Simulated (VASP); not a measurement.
# Pt (Fm-3m) in VASP: notebook

Pt is run at these levels: r2SCAN; tasks: single point.

Program: VASP 6.6.1. These are calculated values, not measurements. Logs are shortened: lines on timing, memory, paths and dates and some standing lists are left out, and cuts for length are marked.

### Step 1. The cell of the first run

The structure is cubic, space group Fm-3m (No. 225). Conventional cell: a = 3.920 Å, b = 3.920 Å, c = 3.920 Å, α = 90.00°, β = 90.00°, γ = 90.00°. Pt (site symmetry m-3m) has 12 Pt at 2.77 Å within 3.7 Å.

### Step 2. Single point, r2SCAN, non-collinear spin, zero start, spin-orbit coupling

Input file POSCAR:

```
Pt
1.0
    0.0000000000      1.9600012148      1.9600012148
    1.9600012148      0.0000000000      1.9600012148
    1.9600012148      1.9600012148      0.0000000000
Pt
1
Direct
    0.0000000000      0.0000000000      0.0000000000
```

Input file INCAR.step1:

```
PREC = Accurate
ENCUT = 550
ISMEAR = 0
SIGMA = 0.05
LREAL = F
LASPH = T
NELM = 200
LNONCOLLINEAR = T
MAGMOM = 0 0 0
LSORBIT = T
GGA_COMPAT = F
LMAXMIX = 4
NBANDS = 21
GGA = PE
ALGO = Normal
EDIFF = 1E-5
LWAVE = T
LCHARG = F
```

Input file INCAR.step2:

```
PREC = Accurate
ENCUT = 550
EDIFF = 1E-6
ISMEAR = 0
SIGMA = 0.05
LREAL = F
LASPH = T
NELM = 200
ALGO = Normal
ISIF = 2
LWAVE = F
LCHARG = F
LNONCOLLINEAR = T
MAGMOM = 0 0 0
LORBIT = 11
LSORBIT = T
GGA_COMPAT = F
LORBMOM = T
LMAXMIX = 4
METAGGA = R2SCAN
LMIXTAU = T
NBANDS = 21
ISTART = 1
```

Input file KPOINTS:

```
regular mesh
0
Gamma
  8 8 8
```

Potentials or basis: VASP PAW PBE potentials, release 64 (Pt).

Command:

```
> cat potpaw_PBE.64/Pt/POTCAR > POTCAR
> cp INCAR.step1 INCAR
> mpirun -np 1 vasp_ncl > vasp.out
> cp INCAR.step2 INCAR
> mpirun -np 1 vasp_ncl > vasp.out
```

OUTCAR:

```text
PREC = Accurate
   ENCUT = 550
   EDIFF = 1E-6
   ISMEAR = 0
   LREAL = F
   LASPH = T
   NELM = 200
   ISIF = 2
   LNONCOLLINEAR = T
   LORBIT = 11
   LSORBIT = T
   METAGGA = R2SCAN
   ISTART = 1

 ion  position               nearest neighbor table
   1  0.000  0.000  0.000-

  LATTYP: Found a face centered cubic cell.
 ALAT       =     3.9200024296

  Lattice vectors:

 A1 = (   0.0000000000,   1.9600012148,   1.9600012148)
 A2 = (   1.9600012148,   0.0000000000,   1.9600012148)
 A3 = (   1.9600012148,   1.9600012148,   0.0000000000)

Analysis of symmetry for initial positions (statically):
=====================================================================
 Subroutine PRICEL returns:
 Original cell was already a primitive cell.

 Routine SETGRP: Setting up the symmetry group for a
 face centered cubic supercell.

 Subroutine GETGRP returns: Found 48 space group operations
 (whereof 48 operations were pure point group operations)
 out of a pool of 48 trial point group operations.

The static configuration has the point symmetry O_h .

Analysis of symmetry for dynamics (positions and initial velocities):
=====================================================================
 Subroutine PRICEL returns:
 Original cell was already a primitive cell.

 Routine SETGRP: Setting up the symmetry group for a
 face centered cubic supercell.

 Subroutine GETGRP returns: Found 48 space group operations
 (whereof 48 operations were pure point group operations)
 out of a pool of 48 trial point group operations.

The dynamic configuration has the point symmetry O_h .

Analysis of structural, dynamic, and magnetic symmetry:
=====================================================================
 Subroutine PRICEL returns:
 Original cell was already a primitive cell.

 Routine SETGRP: Setting up the symmetry group for a
 face centered cubic supercell.

 Subroutine GETGRP returns: Found 48 space group operations
 (whereof 48 operations were pure point group operations)
 out of a pool of 48 trial point group operations.

The overall configuration has the point symmetry O_h .

 Subroutine INISYM returns: Found 48 space group operations
 (whereof 48 operations are pure point group operations),
 and found     1 'primitive' translations

----------------------------------------------------------------------------------------

                                     Primitive cell

  volume of cell :      15.0591

  direct lattice vectors                    reciprocal lattice vectors
     0.000000000  1.960001215  1.960001215    -0.255101883  0.255101883  0.255101883
     1.960001215  0.000000000  1.960001215     0.255101883 -0.255101883  0.255101883
     1.960001215  1.960001215  0.000000000     0.255101883  0.255101883 -0.255101883

  length of vectors
     2.771860300  2.771860300  2.771860300     0.441849422  0.441849422  0.441849422

  position of ions in fractional coordinates (direct lattice)
     0.000000000  0.000000000  0.000000000

  ion indices of the primitive-cell ions
   primitive index   ion index
                 1           1

----------------------------------------------------------------------------------------

 KPOINTS: regular mesh

Automatic generation of k-mesh.
 Grid dimensions read from file:
 generate k-points for:    8    8    8

 Generating k-lattice:

  Cartesian coordinates                     Fractional coordinates (reciprocal lattice)
    -0.031887735  0.031887735  0.031887735     0.125000000  0.000000000  0.000000000
     0.031887735 -0.031887735  0.031887735     0.000000000  0.125000000  0.000000000
     0.031887735  0.031887735 -0.031887735     0.000000000  0.000000000  0.125000000

  Length of vectors
     0.055231178  0.055231178  0.055231178

[... 42 lines left out ...]
   NGXF,Y,Z  is equivalent  to a cutoff of  28.79, 28.79, 28.79 a.u.
 SYSTEM =  unknown system
   PREC   = accura    normal or accurate (medium, high low for compatibility)
   ISTART =      1    job   : 0-new  1-cont  2-samecut
   ICHARG =      0    charge: 1-file 2-atom 10-const
   ISPIN  =      1    spin polarized calculation?
   LNONCOLLINEAR =      T non collinear calculations
   LSORBIT =      T    spin-orbit coupling
   LASPH  =      T    aspherical Exc in radial PAW
   ENCUT  =  550.0 eV  40.42 Ry    6.36 a.u.   5.30  5.30  5.30*2*pi/ulx,y,z
   NELM   =    200;   NELMIN=  2; NELMDL=  0     # of ELM steps
   EDIFF  = 0.1E-05   stopping-criterion for ELM
   LREAL  =      F    real-space projection
[... 7 lines left out ...]
   TEBEG  =    0.0;   TEEND  =   0.0 temperature during run
   PSTRESS=    0.0 pullay stress
   NELECT =      10.0000    total number of electrons
   NUPDOWN=      -1.0000    fix difference up-down
   EMIN   =  10.00;   EMAX   =-10.00  energy-range for DOS
   EFERMI =   0.00;   METHOD = LEGACY
   ISMEAR =     0;   SIGMA  =   0.05  broadening in eV -4-tet -1-fermi 0-gaus
   EFERMI_NEDOS =   21; number of points for ismear=-14 and -15
   IALGO  =     38    algorithm
   IMIX   =      4    mixing-type and parameters
     AMIX     =   0.40;   BMIX     =  1.00
     AMIX_MAG =   1.60;   BMIX_MAG =  1.00
  volume/ion in A,a.u.               =      15.06       101.62
  Fermi-wavevector in a.u.,A,eV,Ry     =   1.428264  2.699028 27.755042  2.039938
  Thomas-Fermi vector in A             =   2.548345
   LORBIT       =     11    0 simple, 1 ext, 2 COOP (PROOUT), +10 PAW based schemes
   METAGGA = R2SCAN    functional components
   LHFCALC =     F    Hartree Fock is set to
   AEXX    =    0.0000 exact exchange contribution
   IVDW    =     0    specifies the selected vdW correction
   LEPSILON=     F    determine dielectric tensor
   LRPA    =     F    only Hartree local field effects (RPA)
 Gauss-broadening in eV      SIGMA  =   0.05
  energy-cutoff  :      550.00
  volume of cell :       15.06
 maximum number of plane-waves:       918
 NGX is ok and might be reduce to    24

 number of electron      10.0000000 magnetization       0.0000000      0.0000000      0.0000000

 number of electron      10.0000000 magnetization      -0.0000000     -0.0000000     -0.0000000

 number of electron      10.0000000 magnetization      -0.0000000      0.0000000      0.0000000

 Free energy of the ion-electron system (eV)
  ---------------------------------------------------
  ext. energy  EPLUGINS =         0.00000000
  ---------------------------------------------------
  free energy    TOTEN  =       -51.84297151 eV

  energy without entropy =      -51.83785407  energy(sigma->0) =      -51.84041279

 E-fermi :  11.1202     XC(G=0): -14.6657

 val. band max:       11.1052199502   @ k =  -0.2500   0.1250   0.0000
 cond. band min:      11.1468658371   @ k =  -0.3750   0.3750   0.1250
 fundamental gap:      0.0416458869
 Fermi energy:        11.1201693380

 k-point     1 :       0.0000    0.0000    0.0000
  band No.  band energies     occupation
      1       0.5196      1.00000
      2       0.5196      1.00000
      3       6.6356      1.00000
      4       6.6356      1.00000
      5       6.6356      1.00000
      6       6.6356      1.00000
[... 565 lines left out ...]
     20      31.2808      0.00000
     21      38.4823      0.00000

 [... further k-points ...]

------------------------ aborting loop because EDIFF is reached ----------------------------------------

  FORCE on cell =-STRESS in cart. coord.  units (eV):
  Direction    XX          YY          ZZ          XY          YZ          ZX
  --------------------------------------------------------------------------------------
  -------------------------------------------------------------------------------------
  Total        0.5386180      0.5386180      0.5386180      0.0000000      0.0000000      0.0000000
  in kB       57.3049879     57.3049879     57.3049879      0.0000000      0.0000000      0.0000000
  external PRESSURE =      57.3049879 kB  Pullay stress =       0.0000000 kB

 VOLUME and BASIS-vectors are now :
 -----------------------------------------------------------------------------
  energy-cutoff  :      550.00
  volume of cell :       15.06
      direct lattice vectors                 reciprocal lattice vectors
     0.000000000  1.960001215  1.960001215    -0.255101883  0.255101883  0.255101883
     1.960001215  0.000000000  1.960001215     0.255101883 -0.255101883  0.255101883
     1.960001215  1.960001215  0.000000000     0.255101883  0.255101883 -0.255101883

 POSITION                                       TOTAL-FORCE (eV/Angst)
 -----------------------------------------------------------------------------------
      0.00000      0.00000      0.00000         0.000000      0.000000      0.000000
 -----------------------------------------------------------------------------------
    total drift:                               -0.000000      0.000000     -0.000000

  FREE ENERGIE OF THE ION-ELECTRON SYSTEM (eV)
  ---------------------------------------------------
  free  energy   TOTEN  =       -51.8429715063 eV

  energy  without entropy=      -51.8378540702  energy(sigma->0) =      -51.84041279

 orbital moment (x)

 # of ion     p       d       tot
 ----------------------------------------
  1         0.000  -0.000  -0.000
 ----------------------------------------
            0.000  -0.000  -0.000

 orbital moment (y)

 # of ion     p       d       tot
 ----------------------------------------
  1         0.000   0.000   0.000
 ----------------------------------------
            0.000   0.000   0.000

 orbital moment (z)

 # of ion     p       d       tot
 ----------------------------------------
  1        -0.000   0.000  -0.000
 ----------------------------------------
           -0.000   0.000  -0.000

 Spin-Orbit-Coupling matrix elements

 Ion:    1  E_soc:     -0.7514597
 l=   1
     0.0000000    -0.0319836    -0.0319836
    -0.0319836     0.0000000    -0.0319836
    -0.0319836    -0.0319836     0.0000000
 l=   2
     0.0000000    -0.0169940     0.0000000    -0.0169940    -0.0762657
    -0.0169940     0.0000000    -0.0571993    -0.0169940    -0.0190664
     0.0000000    -0.0571993     0.0000000    -0.0571993     0.0000000
    -0.0169940    -0.0169940    -0.0571993     0.0000000    -0.0190664
    -0.0762657    -0.0190664     0.0000000    -0.0190664     0.0000000
 l=   3
     0.0000000     0.0000000     0.0000000     0.0000000     0.0000000     0.0000000     0.0000000
     0.0000000     0.0000000     0.0000000     0.0000000     0.0000000     0.0000000     0.0000000
     0.0000000     0.0000000     0.0000000     0.0000000     0.0000000     0.0000000     0.0000000
     0.0000000     0.0000000     0.0000000     0.0000000     0.0000000     0.0000000     0.0000000
     0.0000000     0.0000000     0.0000000     0.0000000     0.0000000     0.0000000     0.0000000
     0.0000000     0.0000000     0.0000000     0.0000000     0.0000000     0.0000000     0.0000000
     0.0000000     0.0000000     0.0000000     0.0000000     0.0000000     0.0000000     0.0000000

 total charge

# of ion       s       p       d       tot
------------------------------------------
    1        0.644   0.629   8.025   9.299

 magnetization (x)

# of ion       s       p       d       tot
------------------------------------------
    1        0.000   0.000   0.000   0.000

 magnetization (y)

# of ion       s       p       d       tot
------------------------------------------
    1       -0.000   0.000   0.000   0.000

 magnetization (z)

# of ion       s       p       d       tot
------------------------------------------
    1        0.000   0.000   0.000   0.000
```

Run time: 88 s. Hardware: 1 thread of Intel Xeon 8481C, shared host; peak memory 0.22 GiB.

What came out:

| Quantity | Value |
| --- | --- |
| Free energy | -51.8430 eV |
| Pressure | 5.7 GPa |
| Net moment | 0.00 μB per cell |
| Valence electrons inside the program's atomic spheres | Pt 9.30 |

Moments on the atoms (μB; x, y, z):
```
Pt  0.00 0.00 0.00
```

Caveat: the cell stands under pressure; the PAW data sets were made with another functional, which shifts forces and pressure a little.

### Step 3. Single point, r2SCAN, non-collinear spin, zero start, spin-orbit coupling (15.81 Å³/atom)

This run uses another cell than the first one, of 15.81 Å³/atom.

Input file POSCAR:

```
Pt
1.0
    0.0000000000      1.9921380941      1.9921380941
    1.9921380941      0.0000000000      1.9921380941
    1.9921380941      1.9921380941      0.0000000000
Pt
1
Direct
    0.0000000000      0.0000000000      0.0000000000
```

Input file INCAR.step1:

```
  PREC = Accurate
  ENCUT = 550
  ISMEAR = 0
  SIGMA = 0.05
  LREAL = False
  LASPH = True
  NELM = 200
  MAGMOM = 0 0 0
  LSORBIT = True
  GGA_COMPAT = False
  LMAXMIX = 4
  NBANDS = 21
  GGA = PE
  ALGO = Normal
  EDIFF = 1E-5
  LWAVE = True
  LCHARG = False
```

Input file INCAR.step2:

```
  PREC = Accurate
  ENCUT = 550
  EDIFF = 1E-6
  ISMEAR = 0
  SIGMA = 0.05
  LREAL = False
  LASPH = True
  NELM = 200
  ALGO = Normal
  ISIF = 2
  LWAVE = False
  LCHARG = True
  MAGMOM = 0 0 0
  LORBIT = 11
  LSORBIT = True
  GGA_COMPAT = False
  LORBMOM = True
  LMAXMIX = 4
  METAGGA = R2SCAN
  LMIXTAU = True
  LVHAR = True
  NBANDS = 21
  ISTART = 1
```

KPOINTS is that of step 2.

Potentials or basis: VASP PAW PBE potentials, release 64 (Pt).

Command:

```
> cat potpaw_PBE.64/Pt/POTCAR > POTCAR
> cp INCAR.step1 INCAR
> mpirun -np 1 vasp_ncl > vasp.out
> cp INCAR.step2 INCAR
> mpirun -np 1 vasp_ncl > vasp.out
```

Wall time 97 s (1 thread of Intel Xeon 8481C, shared host); peak memory 0.22 GiB.

Results (log left out):

```yaml
Free_energy: -51.8384 eV
Pressure: -7.1 GPa
Net_moment: 0.00 μB per cell
Valence_electrons_inside_the_program's_atomic_spheres: Pt 9.18
```

Moments on the atoms (μB; x, y, z):
```
Pt  0.00 0.00 0.00
```

Caveat: the cell stands under tension; the PAW data sets were made with another functional, which shifts forces and pressure a little.
